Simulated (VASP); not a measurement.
# KBr in VASP: a series of runs

The runs below take KBr through single point, with PBE.

Everything below comes from runs of VASP 6.6.1. Logs are shortened: lines on timing, memory, paths and dates and some standing lists are left out, and cuts for length are marked.

### Step 1. The cell of the first run

The structure is cubic, space group Fm-3m (No. 225). Conventional cell: a = 6.475 Å, b = 6.475 Å, c = 6.475 Å, α = 90.00°, β = 90.00°, γ = 90.00°. Within 4.3 Å of K (site symmetry m-3m) lie 6 Br at 3.24 Å. Br (site symmetry m-3m) has 6 K at 3.24 Å within 4.3 Å.

### Step 2. Single point, PBE (strained)

Input file INCAR:

```
PREC = Accurate
ENCUT = 500
EDIFF = 1E-6
ISMEAR = 0
SIGMA = 0.02
LREAL = F
LASPH = T
NELM = 120
ALGO = Normal
ISIF = 2
LWAVE = F
LCHARG = T
GGA = PE
LELF = T
LVHAR = T
NBANDS = 15
GGA_COMPAT = F
```

Input file KPOINTS:

```
Automatic mesh
0
Gamma
  6 6 6
```

Input file POSCAR:

```
KBr
1.0
    0.0000000000      3.2373506250      3.2373506250
    3.2373506250      0.0000000000      3.2373506250
    3.2373506250      3.2373506250      0.0000000000
K Br
1 1
Direct
    0.0000000000      0.0000000000      0.0000000000
    0.5000000000      0.5000000000      0.5000000000
```

Potentials or basis: VASP PAW PBE potentials, release 64 (K_sv, Br).

On the command line:

```console
$ cat potpaw_PBE.64/K_sv/POTCAR potpaw_PBE.64/Br/POTCAR > POTCAR
$ mpirun -np 1 vasp_std > vasp.out
```

OUTCAR:

```text
PREC = Accurate
   ENCUT = 500
   EDIFF = 1E-6
   ISMEAR = 0
   LREAL = F
   LASPH = T
   NELM = 120
   ISIF = 2
   GGA = PE

 ion  position               nearest neighbor table
   1  0.000  0.000  0.000-   2 3.24   2 3.24   2 3.24   2 3.24   2 3.24   2 3.24
   2  0.500  0.500  0.500-   1 3.24   1 3.24   1 3.24   1 3.24   1 3.24   1 3.24

  LATTYP: Found a face centered cubic cell.
 ALAT       =     6.4747012500

  Lattice vectors:

 A1 = (   0.0000000000,   3.2373506250,   3.2373506250)
 A2 = (   3.2373506250,   0.0000000000,   3.2373506250)
 A3 = (   3.2373506250,   3.2373506250,   0.0000000000)

Analysis of symmetry for initial positions (statically):
=====================================================================
 Subroutine PRICEL returns:
 Original cell was already a primitive cell.

 Routine SETGRP: Setting up the symmetry group for a
 face centered cubic supercell.

 Subroutine GETGRP returns: Found 48 space group operations
 (whereof 48 operations were pure point group operations)
 out of a pool of 48 trial point group operations.

The static configuration has the point symmetry O_h .

Analysis of symmetry for dynamics (positions and initial velocities):
=====================================================================
 Subroutine PRICEL returns:
 Original cell was already a primitive cell.

 Routine SETGRP: Setting up the symmetry group for a
 face centered cubic supercell.

 Subroutine GETGRP returns: Found 48 space group operations
 (whereof 48 operations were pure point group operations)
 out of a pool of 48 trial point group operations.

The dynamic configuration has the point symmetry O_h .

 Subroutine INISYM returns: Found 48 space group operations
 (whereof 48 operations are pure point group operations),
 and found     1 'primitive' translations

----------------------------------------------------------------------------------------

                                     Primitive cell

  volume of cell :      67.8577

  direct lattice vectors                    reciprocal lattice vectors
     0.000000000  3.237350625  3.237350625    -0.154447280  0.154447280  0.154447280
     3.237350625  0.000000000  3.237350625     0.154447280 -0.154447280  0.154447280
     3.237350625  3.237350625  0.000000000     0.154447280  0.154447280 -0.154447280

  length of vectors
     4.578305160  4.578305160  4.578305160     0.267510537  0.267510537  0.267510537

  position of ions in fractional coordinates (direct lattice)
     0.000000000  0.000000000  0.000000000
     0.500000000  0.500000000  0.500000000

  ion indices of the primitive-cell ions
   primitive index   ion index
                 1           1
                 2           2

----------------------------------------------------------------------------------------

 KPOINTS: Automatic mesh

Automatic generation of k-mesh.
 Grid dimensions read from file:
 generate k-points for:    6    6    6

 Generating k-lattice:

  Cartesian coordinates                     Fractional coordinates (reciprocal lattice)
    -0.025741213  0.025741213  0.025741213     0.166666667  0.000000000  0.000000000
     0.025741213 -0.025741213  0.025741213     0.000000000  0.166666667  0.000000000
     0.025741213  0.025741213 -0.025741213     0.000000000  0.000000000  0.166666667

  Length of vectors
     0.044585089  0.044585089  0.044585089

  Shift w.r.t. Gamma in fractional coordinates (k-lattice)
     0.000000000  0.000000000  0.000000000

 Subroutine IBZKPT returns following result:
 ===========================================

 Found     16 irreducible k-points:

 Following reciprocal coordinates:
            Coordinates               Weight
  0.000000  0.000000  0.000000      1.000000
  0.166667  0.000000  0.000000      8.000000
  0.333333  0.000000  0.000000      8.000000
  0.500000  0.000000  0.000000      4.000000
  0.166667  0.166667  0.000000      6.000000
  0.333333  0.166667  0.000000     24.000000
[... 8 lines left out ...]
 -0.333333  0.333333  0.166667     24.000000
 -0.333333  0.500000  0.166667     12.000000
   k-points           NKPTS =     16   k-points in BZ     NKDIM =     16   number of bands    NBANDS=     15
   number of dos      NEDOS =    301   number of ions     NIONS =      2
   total plane-waves  NPLWV =  46656
   dimension x,y,z NGX =    36 NGY =   36 NGZ =   36
   dimension x,y,z NGXF=    72 NGYF=   72 NGZF=   72
   ions per type =               1   1
   NGX,Y,Z   is equivalent  to a cutoff of  13.07, 13.07, 13.07 a.u.
   NGXF,Y,Z  is equivalent  to a cutoff of  26.14, 26.14, 26.14 a.u.
 SYSTEM =  unknown system
   PREC   = accura    normal or accurate (medium, high low for compatibility)
   ISTART =      0    job   : 0-new  1-cont  2-samecut
   ICHARG =      2    charge: 1-file 2-atom 10-const
   ISPIN  =      1    spin polarized calculation?
   LNONCOLLINEAR =      F non collinear calculations
   LSORBIT =      F    spin-orbit coupling
   LASPH  =      T    aspherical Exc in radial PAW
   ENCUT  =  500.0 eV  36.75 Ry    6.06 a.u.   8.35  8.35  8.35*2*pi/ulx,y,z
   NELM   =    120;   NELMIN=  2; NELMDL= -5     # of ELM steps
   EDIFF  = 0.1E-05   stopping-criterion for ELM
   LREAL  =      F    real-space projection
[... 7 lines left out ...]
   TEBEG  =    0.0;   TEEND  =   0.0 temperature during run
   PSTRESS=    0.0 pullay stress
   NELECT =      16.0000    total number of electrons
   NUPDOWN=      -1.0000    fix difference up-down
   EMIN   =  10.00;   EMAX   =-10.00  energy-range for DOS
   EFERMI =   0.00;   METHOD = LEGACY
   ISMEAR =     0;   SIGMA  =   0.02  broadening in eV -4-tet -1-fermi 0-gaus
   EFERMI_NEDOS =   21; number of points for ismear=-14 and -15
   IALGO  =     38    algorithm
   IMIX   =      4    mixing-type and parameters
     AMIX     =   0.40;   BMIX     =  1.00
     AMIX_MAG =   1.60;   BMIX_MAG =  1.00
  volume/ion in A,a.u.               =      33.93       228.96
  Fermi-wavevector in a.u.,A,eV,Ry     =   1.011382  1.911234 13.917303  1.022893
  Thomas-Fermi vector in A             =   2.144428
   LORBIT       =      0    0 simple, 1 ext, 2 COOP (PROOUT), +10 PAW based schemes
   GGA     = PE    functional components
   LHFCALC =     F    Hartree Fock is set to
   AEXX    =    0.0000 exact exchange contribution
   IVDW    =     0    specifies the selected vdW correction
   LEPSILON=     F    determine dielectric tensor
   LRPA    =     F    only Hartree local field effects (RPA)
 non-spin polarized calculation
 Gauss-broadening in eV      SIGMA  =   0.02
  energy-cutoff  :      500.00
  volume of cell :       67.86
 maximum number of plane-waves:      1759
 NGX is ok and might be reduce to    36

 number of electron      16.0000002 magnetization

 Free energy of the ion-electron system (eV)
  ---------------------------------------------------
  ext. energy  EPLUGINS =         0.00000000
  ---------------------------------------------------
  free energy    TOTEN  =        -6.18240909 eV

  energy without entropy =       -6.18240909  energy(sigma->0) =       -6.18240909

 E-fermi :  -1.3516     XC(G=0):  -7.6034

 val. band max:       -1.5016529446   @ k =   0.0000   0.0000   0.0000
 cond. band min:       3.0920494066   @ k =   0.0000   0.0000   0.0000
 fundamental gap:      4.5937023512
 Fermi energy:        -1.3516477976

 k-point     1 :       0.0000    0.0000    0.0000
  band No.  band energies     occupation
      1     -29.1652      2.00000
      2     -13.8684      2.00000
      3     -12.6472      2.00000
      4     -12.6472      2.00000
      5     -12.6472      2.00000
      6      -1.5017      2.00000
      7      -1.5017      2.00000
      8      -1.5017      2.00000
      9       3.0920      0.00000
     10       6.1077      0.00000
     11       6.1077      0.00000
     12       6.1077      0.00000
     13       6.9682      0.00000
     14       6.9682      0.00000
     15      10.2456      0.00000

 k-point     2 :       0.1667    0.0000    0.0000
  band No.  band energies     occupation
      1     -29.1633      2.00000
      2     -13.9245      2.00000
      3     -12.6488      2.00000
      4     -12.6488      2.00000
      5     -12.5700      2.00000
      6      -1.9057      2.00000
      7      -1.6042      2.00000
      8      -1.6042      2.00000
      9       3.7840      0.00000
     10       5.9826      0.00000
     11       6.4514      0.00000
     12       6.4514      0.00000
     13       7.3625      0.00000
     14       7.3625      0.00000
     15      11.1917      0.00000

 k-point     3 :       0.3333    0.0000    0.0000
  band No.  band energies     occupation
      1     -29.1595      2.00000
      2     -14.0213      2.00000
      3     -12.6519      2.00000
      4     -12.6519      2.00000
      5     -12.4300      2.00000
      6      -2.5354      2.00000
      7      -1.7952      2.00000
      8      -1.7952      2.00000
      9       4.8672      0.00000
     10       6.3581      0.00000
     11       7.3726      0.00000
     12       7.3726      0.00000
     13       8.3530      0.00000
     14       8.3530      0.00000
     15      10.3230      0.00000
[... 199 lines left out ...]
 k-point    15 :      -0.3333    0.3333    0.1667
  band No.  band energies     occupation
      1     -29.1558      2.00000
      2     -13.9195      2.00000
      3     -12.7090      2.00000
      4     -12.6925      2.00000
      5     -12.5043      2.00000
      6      -2.4077      2.00000
      7      -2.0780      2.00000
      8      -1.9440      2.00000
      9       5.7948      0.00000
     10       6.1656      0.00000
     11       7.2948      0.00000
     12       7.8699      0.00000
     13       9.0075      0.00000
     14       9.3721      0.00000
     15       9.8298      0.00000

 k-point    16 :      -0.3333    0.5000    0.1667
  band No.  band energies     occupation
      1     -29.1552      2.00000
      2     -13.8371      2.00000
      3     -12.7446      2.00000
      4     -12.7098      2.00000
      5     -12.5747      2.00000
      6      -2.2645      2.00000
      7      -2.0306      2.00000
      8      -1.9865      2.00000
      9       5.0841      0.00000
     10       6.6564      0.00000
     11       6.9402      0.00000
     12       7.9625      0.00000
     13       8.6616      0.00000
     14       9.4811      0.00000
     15      10.1088      0.00000

------------------------ aborting loop because EDIFF is reached ----------------------------------------

  FORCE on cell =-STRESS in cart. coord.  units (eV):
  Direction    XX          YY          ZZ          XY          YZ          ZX
  --------------------------------------------------------------------------------------
  -------------------------------------------------------------------------------------
  Total        0.7918157      0.7918157      0.7918157     -0.0000000      0.0000000      0.0000000
  in kB       18.6954303     18.6954303     18.6954303     -0.0000000      0.0000000      0.0000000
  external PRESSURE =      18.6954303 kB  Pullay stress =       0.0000000 kB

 VOLUME and BASIS-vectors are now :
 -----------------------------------------------------------------------------
  energy-cutoff  :      500.00
  volume of cell :       67.86
      direct lattice vectors                 reciprocal lattice vectors
     0.000000000  3.237350625  3.237350625    -0.154447280  0.154447280  0.154447280
     3.237350625  0.000000000  3.237350625     0.154447280 -0.154447280  0.154447280
     3.237350625  3.237350625  0.000000000     0.154447280  0.154447280 -0.154447280

 POSITION                                       TOTAL-FORCE (eV/Angst)
 -----------------------------------------------------------------------------------
      0.00000      0.00000      0.00000         0.000000     -0.000000      0.000000
      3.23735      3.23735      3.23735        -0.000000      0.000000     -0.000000
 -----------------------------------------------------------------------------------
    total drift:                                0.000000      0.000000      0.000000

  FREE ENERGIE OF THE ION-ELECTRON SYSTEM (eV)
  ---------------------------------------------------
  free  energy   TOTEN  =        -6.1824090854 eV

  energy  without entropy=       -6.1824090854  energy(sigma->0) =       -6.18240909
```

Wall time 44 s (1 thread of Intel Xeon 8259CL, shared host); peak memory 0.2 GiB.

What came out:

| Property | Result |
| --- | --- |
| Free energy | -6.1824 eV |
| Pressure | 1.9 GPa |
| Band gap on the k mesh | 4.59 eV |

Levels at points of the mesh, in eV from the valence-band top:
```csv
k point,band 6,band 7,band 8,band 9,band 10,band 11
"(0.00, 0.00, 0.00)",0.00,0.00,0.00,4.59,7.61,7.61
"(0.50, 0.00, 0.00)",-1.30,-0.38,-0.38,6.71,8.45,9.92
"(0.50, 0.50, 0.00)",-0.87,-0.31,-0.31,5.79,7.41,9.46
```

Caveat: the cell differs from its parent crystal (strained).

### Step 3. Single point, PBE (strained)

Input file INCAR:

```
SYSTEM = KBr
PREC     = Accurate       ! precision mode
ENCUT    = 500            ! plane-wave cutoff, eV
EDIFF    = 1E-6           ! SCF threshold, eV
ISMEAR   = 0              ! smearing method
SIGMA    = 0.02           ! smearing width, eV
LREAL    = .FALSE.        ! projectors in reciprocal space
LASPH    = .TRUE.         ! aspherical terms in the spheres
NELM     = 120            ! most SCF steps
ALGO     = Normal         ! electronic algorithm
ISIF     = 2              ! what is computed and relaxed
LWAVE    = .FALSE.        ! write WAVECAR
LCHARG   = .FALSE.        ! write CHGCAR
GGA      = PE             ! functional
NBANDS   = 15             ! bands
GGA_COMPAT= .FALSE.
```

Input file KPOINTS:

```
regular mesh
0
G
  6 6 6
  0 0 0
```

Input file POSCAR:

```
KBr
1.0
    0.0000000000      3.2642832750      3.2642832750
    3.2642832750      0.0000000000      3.2642832750
    3.2642832750      3.2642832750      0.0000000000
K Br
1 1
Direct
    0.0000000000      0.0000000000      0.0000000000
    0.5000000000      0.5000000000      0.5000000000
```

Potentials or basis: VASP PAW PBE potentials, release 64 (K_sv, Br).

On the command line:

```console
$ cat potpaw_PBE.64/K_sv/POTCAR potpaw_PBE.64/Br/POTCAR > POTCAR
$ mpirun -np 1 vasp_std > vasp.out
```

OUTCAR:

```text
SYSTEM = KBr
   PREC = Accurate
   ENCUT = 500
   EDIFF = 1E-6
   ISMEAR = 0
   LREAL = .FALSE.
   LASPH = .TRUE.
   NELM = 120
   ISIF = 2
   GGA = PE

 ion  position               nearest neighbor table
   1  0.000  0.000  0.000-   2 3.26   2 3.26   2 3.26   2 3.26   2 3.26   2 3.26
   2  0.500  0.500  0.500-   1 3.26   1 3.26   1 3.26   1 3.26   1 3.26   1 3.26

  LATTYP: Found a face centered cubic cell.
 ALAT       =     6.5285665500

  Lattice vectors:

 A1 = (   0.0000000000,   3.2642832750,   3.2642832750)
 A2 = (   3.2642832750,   0.0000000000,   3.2642832750)
 A3 = (   3.2642832750,   3.2642832750,   0.0000000000)

Analysis of symmetry for initial positions (statically):
=====================================================================
 Subroutine PRICEL returns:
 Original cell was already a primitive cell.

 Routine SETGRP: Setting up the symmetry group for a
 face centered cubic supercell.

 Subroutine GETGRP returns: Found 48 space group operations
 (whereof 48 operations were pure point group operations)
 out of a pool of 48 trial point group operations.

The static configuration has the point symmetry O_h .

Analysis of symmetry for dynamics (positions and initial velocities):
[... 169 lines left out ...]
     10       6.0012      0.00000
     11       6.0012      0.00000
     12       6.0012      0.00000
     13       6.8453      0.00000
     14       6.8453      0.00000
[... 257 lines left out ...]
      2     -13.9132      2.00000
      3     -12.8884      2.00000
      4     -12.8571      2.00000
      5     -12.7316      2.00000
      6      -2.3464      2.00000
      7      -2.1131      2.00000
      8      -2.0766      2.00000
      9       4.9839      0.00000
     10       6.4485      0.00000
     11       6.7723      0.00000
     12       7.7602      0.00000
     13       8.4839      0.00000
     14       9.2938      0.00000
     15       9.8762      0.00000

------------------------ aborting loop because EDIFF is reached ----------------------------------------

  FORCE on cell =-STRESS in cart. coord.  units (eV):
  Direction    XX          YY          ZZ          XY          YZ          ZX
  --------------------------------------------------------------------------------------
  -------------------------------------------------------------------------------------
  Total        0.5868608      0.5868608      0.5868608      0.0000000     -0.0000000      0.0000000
  in kB       13.5161250     13.5161250     13.5161250      0.0000000     -0.0000000      0.0000000
  external PRESSURE =      13.5161250 kB  Pullay stress =       0.0000000 kB

 VOLUME and BASIS-vectors are now :
 -----------------------------------------------------------------------------
  energy-cutoff  :      500.00
  volume of cell :       69.57
      direct lattice vectors                 reciprocal lattice vectors
     0.000000000  3.264283275  3.264283275    -0.153172981  0.153172981  0.153172981
     3.264283275  0.000000000  3.264283275     0.153172981 -0.153172981  0.153172981
     3.264283275  3.264283275  0.000000000     0.153172981  0.153172981 -0.153172981

 POSITION                                       TOTAL-FORCE (eV/Angst)
 -----------------------------------------------------------------------------------
      0.00000      0.00000      0.00000         0.000000     -0.000000      0.000000
      3.26428      3.26428      3.26428        -0.000000      0.000000     -0.000000
 -----------------------------------------------------------------------------------
    total drift:                                0.000000      0.000000      0.000000

  FREE ENERGIE OF THE ION-ELECTRON SYSTEM (eV)
  ---------------------------------------------------
  free  energy   TOTEN  =        -6.1997330306 eV

  energy  without entropy=       -6.1997330306  energy(sigma->0) =       -6.19973303
```

It took 32 s on 1 thread of Intel Xeon 8259CL, shared host; peak memory 0.2 GiB.

What came out:

- Free energy: -6.1997 eV
- Pressure: 1.4 GPa
- Band gap on the k mesh: 4.52 eV

Caveat: the cell differs from its parent crystal (strained).

### Step 4. Single point, PBE (one atom moved)

Input file INCAR:

```
PREC     = Accurate       # precision mode
ENCUT    = 500            # plane-wave cutoff, eV
EDIFF    = 1E-6           # SCF threshold, eV
ISMEAR   = 0              # smearing method
SIGMA    = 0.02           # smearing width, eV
LREAL    = False          # projectors in reciprocal space
LASPH    = True           # aspherical terms in the spheres
NELM     = 120            # most SCF steps
ALGO     = Normal         # electronic algorithm
ISIF     = 2              # what is computed and relaxed
LWAVE    = False          # write WAVECAR
LCHARG   = False          # write CHGCAR
GGA      = PE             # functional
NBANDS   = 15             # bands
GGA_COMPAT= False
```

Input file KPOINTS:

```
Automatic mesh
0
Gamma
  6 6 6
```

Input file POSCAR:

```
KBr
1.0
    0.0000000000      3.2925000000      3.2925000000
    3.2925000000      0.0000000000      3.2925000000
    3.2925000000      3.2925000000      0.0000000000
K Br
1 1
Direct
   -0.0068337130      0.0068337130      0.0068337130
    0.5000000000      0.5000000000      0.5000000000
```

On the command line:

```console
$ cat potpaw_PBE.64/K_sv/POTCAR potpaw_PBE.64/Br/POTCAR > POTCAR
$ mpirun -np 1 vasp_std > vasp.out
```

Run time: 50 s. Hardware: 1 thread of Intel Xeon 8259CL, shared host; peak memory 0.21 GiB.

The run converged. Its results:

| Item | Value |
| --- | --- |
| Free energy | -6.2112 eV |
| Pressure | 0.9 GPa |
| Largest force | 0.058 eV/Å |
| Band gap on the k mesh | 4.45 eV |

Forces in eV/Å, atoms in the order of the input:
```
K   -0.058  0.000  0.000
Br   0.058  0.000  0.000
```

Levels at points of the mesh, in eV from the valence-band top:
```tsv
k point	band 6	band 7	band 8	band 9	band 10	band 11
(0.00, 0.00, 0.00)	0.00	0.00	0.00	4.45	7.61	7.61
(0.50, 0.00, 0.00)	-1.19	-0.34	-0.34	6.61	8.26	9.77
(0.50, 0.50, 0.00)	-0.82	-0.29	-0.29	5.86	7.22	9.38
(0.00, 0.50, 0.50)	-0.82	-0.29	-0.29	5.86	7.22	9.38
```

Caveat: the cell differs from its parent crystal (one atom moved).

### Step 5. Summary

| cell | gap on the mesh (eV) | pressure (GPa) |
| --- | --- | --- |
| a = 4.578 Å, angles 60.0°, 2 atoms, strained | 4.59 | 1.9 |
| a = 4.616 Å, angles 60.0°, 2 atoms, strained | 4.52 | 1.4 |
| a = 4.656 Å, angles 60.0°, 2 atoms, one atom moved | 4.45 | 0.9 |

Alike in all rows: task single point; level PBE; potentials or basis VASP PAW PBE potentials, release 64 (K_sv, Br); no spin polarisation; k mesh 6 × 6 × 6; cutoff (eV) 500; smearing gaussian 0.02 eV.

Absolute energies hang on the potentials; compare differences alone.
